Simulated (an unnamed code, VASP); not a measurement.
**Two plane-wave programs on TiO2**

```
Ti O
1.0
     0.00000    2.39683    2.39683
     2.32492    0.00000    2.39683
     2.32492    2.39683    0.00000
Ti O
1 2
Direct
  0.00000 0.00000 0.00000
  0.25000 0.25000 0.25000
  0.75000 0.75000 0.75000
```

Change from the starting cell: uniaxial_x strain -3.0%.

Alike in both runs: task single point; functional HSE06; k mesh 6 × 6 × 6; no spin polarisation.

```csv
,VASP,unnamed code
version,VASP 6.6.1,unnamed code
potentials or method,"VASP PAW PBE potentials, release 64 (Ti_sv, O)","plane waves, PAW"
plane-wave cutoff (eV),520,420
occupations,"gaussian, width 0.01 eV",fixed
valence electrons in the cell,24,24
```

|  | VASP | unnamed code | unnamed code less VASP |
| --- | --- | --- | --- |
| gap on the k mesh at the Fermi level (eV) | 2.29 | 2.32 | +0.030 |
| pressure (GPa) | 6.1 | 5.0 | -1.04 |
| traceless stress, the component that is largest in VASP (GPa) | 12.80 | 12.87 | +0.072 |

The unnamed code's warnings: stress exchange threshold loose, stress scf threshold loose.

Run times:

|  | VASP | unnamed code |
| --- | --- | --- |
| wall time | not given | 19 s |
| run on | 2 cores (one MPI rank each) | 4 threads |
| processor | Intel Xeon 6975P-C (Granite Rapids) | Arm Neoverse V2 |
| launch command | `mpirun -np 2 vasp_std > vasp.out` | `dft run input.yaml --threads 4 --pin off --max-ram 4608MiB --backend cpu --events-out ev --progress --plain --runs-dir out` |

Each time is that of a single run on a host shared with other jobs, which can slow it. A time includes anything else that the run computed. The unnamed code was a development build.
